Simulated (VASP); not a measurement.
Write the native input for VASP 6.6.1 that does the following.

```yaml
Task: single point
Functional: PBEsol
Potentials_or_basis: VASP PAW PBE potentials, release 64 (Ta_pv, C)
Cutoff: 520 eV
k_mesh: 8 × 8 × 4
Occupations: gaussian, width 0.1 eV
Spin: no spin polarisation
Dipole_correction: no
Further_INCAR_settings: ALGO = Normal; EDIFF = 1e-06; NBANDS = 20
```

The structure of Ta2C lies in POSCAR:

```
Ta2C
1.0
    3.1269953695      0.0278657459      0.0245225195
   -1.5393652409      2.6471422471     -0.0113915460
    0.0390541105      0.0015993642      4.9840500141
Ta C
2 1
Direct
    0.3181010407      0.6533369423      0.2528364193
    0.6458859567      0.2960974728      0.7394656542
    0.0036776188     -0.0083256325     -0.0027342063
```

The input as run:

INCAR

```
SYSTEM = Ta2C
PREC = Accurate ; ENCUT = 520
EDIFF = 1E-6 ; ISMEAR = 0
SIGMA = 0.1 ; LREAL = .FALSE.
LASPH = .TRUE. ; NELM = 60
ALGO = Normal ; ISIF = 2
LWAVE = .FALSE. ; LCHARG = .FALSE.
GGA = PS ; NBANDS = 20
```

KPOINTS

```
regular mesh
0
G
  8 8 4
  0 0 0
```

Potentials or basis: VASP PAW PBE potentials, release 64 (Ta_pv, C).

Run with:

```sh
$ cat potpaw_PBE.64/Ta_pv/POTCAR potpaw_PBE.64/C/POTCAR > POTCAR
$ mpirun -np 1 vasp_std > vasp.out
```

It gave:

* Pressure: -4.6 GPa
* Largest force: 1.052 eV/Å
* Band gap on the k mesh: zero (band 13 reaches 6.62 eV, above the bottom of band 14 at 6.23 eV)

Caveat: the PAW data sets were made with another functional, which shifts forces and pressure a little; spin-orbit coupling is left out, which moves the levels of the heavy elements.

It used 61 s of CPU time on 1 thread of Intel Xeon 6455B, with other jobs on the host.
